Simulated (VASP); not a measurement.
Set up this calculation in VASP 6.6.1, as the native input.

```
Task                   : single point
Functional             : PBE
Dispersion             : D3(BJ)
Potentials or basis    : VASP PAW PBE potentials, release 64 (Mo_sv, S)
Cutoff                 : 520 eV
k mesh                 : 12 × 12 × 4
Occupations            : gaussian, width 0.05 eV
Spin                   : no spin polarisation
Dipole correction      : no
Further INCAR settings : ALGO = Normal; EDIFF = 1e-06; NBANDS = 35
```

The structure of MoS2 lies in POSCAR:

```
MoS2
1.0
    3.1021108555      0.0000000000      0.0000000000
   -1.5510554278      2.6865068063      0.0000000000
    0.0000000000      0.0000000000     12.2721151994
Mo S
2 4
Direct
    0.3333333333      0.6666666667      0.2500000000
    0.6666666667      0.3333333333      0.7500000000
    0.3333333333      0.6666666667      0.6204905687
    0.6666666667      0.3333333333      0.1204905687
    0.3333333333      0.6666666667      0.8795094313
    0.6666666667      0.3333333333      0.3795094313
```

This cell differs from its parent crystal: strain -0.015 along x and y, +0.015 along z.

One way to write it, as run:

INCAR

```
PREC = Accurate
ENCUT = 520
EDIFF = 1E-6
ISMEAR = 0
SIGMA = 0.05
LREAL = F
LASPH = T
NELM = 100
ALGO = Normal
ISIF = 2
LWAVE = F
LCHARG = F
GGA = PE
IVDW = 12
NBANDS = 35
```

KPOINTS

```
Automatic mesh
0
Gamma
  12 12 4
```

Potentials or basis: VASP PAW PBE potentials, release 64 (Mo_sv, S).

Command:

```sh
$ cat potpaw_PBE.64/Mo_sv/POTCAR potpaw_PBE.64/S/POTCAR > POTCAR
$ mpirun -np 1 vasp_std > vasp.out
```

It gave:

```json
{"Pressure": "1.9 GPa", "Largest force": "0.127 eV/Å", "Band gap on the k mesh": "0.90 eV (least direct gap 1.90 eV)", "Dispersion energy per atom": "-0.444 eV"}
```

Caveat: the cell differs from its parent crystal (strain -0.015 along x and y, +0.015 along z); the stress differs along the axes, from -2 to 4 GPa.

Wall time 3.1 min on 1 thread of Intel(R) Xeon(R) Platinum 8259CL CPU @ 2.50GHz (Skylake/Cascade Lake) (shared host), peak memory 0.33 GiB.
